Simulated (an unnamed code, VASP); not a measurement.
ZrHSe2 in VASP and in the unnamed code

```
CELL_PARAMETERS angstrom
3.73612 0.00000 0.00000
-1.86806 3.23558 0.00000
0.00000 0.00000 6.03634
ATOMIC_POSITIONS crystal
Zr 0.00000 0.00000 0.00000
Se 0.33333 0.66667 0.26490
Se 0.66667 0.33333 0.73510
H 0.00000 0.00000 0.50000
```

Alike in both runs: task relaxation of cell and atoms; functional PBE; dispersion D3(BJ); k mesh 6 × 6 × 4; occupations gaussian, width 0.1 eV; no spin polarisation.

|  | VASP | unnamed code |
| --- | --- | --- |
| version | VASP 6.6.1 | unnamed code |
| potentials or method | VASP PAW PBE potentials, release 64 (Zr_sv, Se, H) | scalar-relativistic, plane waves, PAW |
| plane-wave cutoff (eV) | 600 | 420 |
| valence electrons in the cell | 25 | 45 |

VASP gave:

| Item | Value |
| --- | --- |
| gap on the k mesh at the Fermi level, each at its own relaxed structure (eV) | none |
| relaxed volume (Å³/atom) | 17.23 |
| relaxed length of the cell vector where the two differ most in proportion (Å) | 5.465 |

Estimate the unnamed code's values.

gap on the k mesh at the Fermi level, each at its own relaxed structure (eV): none; relaxed volume (Å³/atom): 17.18; relaxed length of the cell vector where the two differ most in proportion (Å): 5.497.

A gap of «none» marks a metal or a gap that the smearing closes. VASP's potentials hold 25 valence electrons a cell and the unnamed code's 45, so a difference there can come from the potentials and not from the codes.

Time and hardware:

|  | VASP | unnamed code |
| --- | --- | --- |
| wall time | not given | 8.1 s |
| run on | 1 core | 2 threads |
| processor | Intel Xeon Platinum 8259CL (Skylake/Cascade Lake) | Arm Neoverse V2 |
| launch command | `mpirun -np 1 vasp_std > vasp.out` | `dft run input.yaml --threads 2 --pin off --max-ram 5120MiB --backend cpu --events-out ev --progress --plain --runs-dir out` |

Each time is that of a single run on a host shared with other jobs, which can slow it. The unnamed code's time covers its whole relaxation, of 6 steps. The unnamed code was a development build.
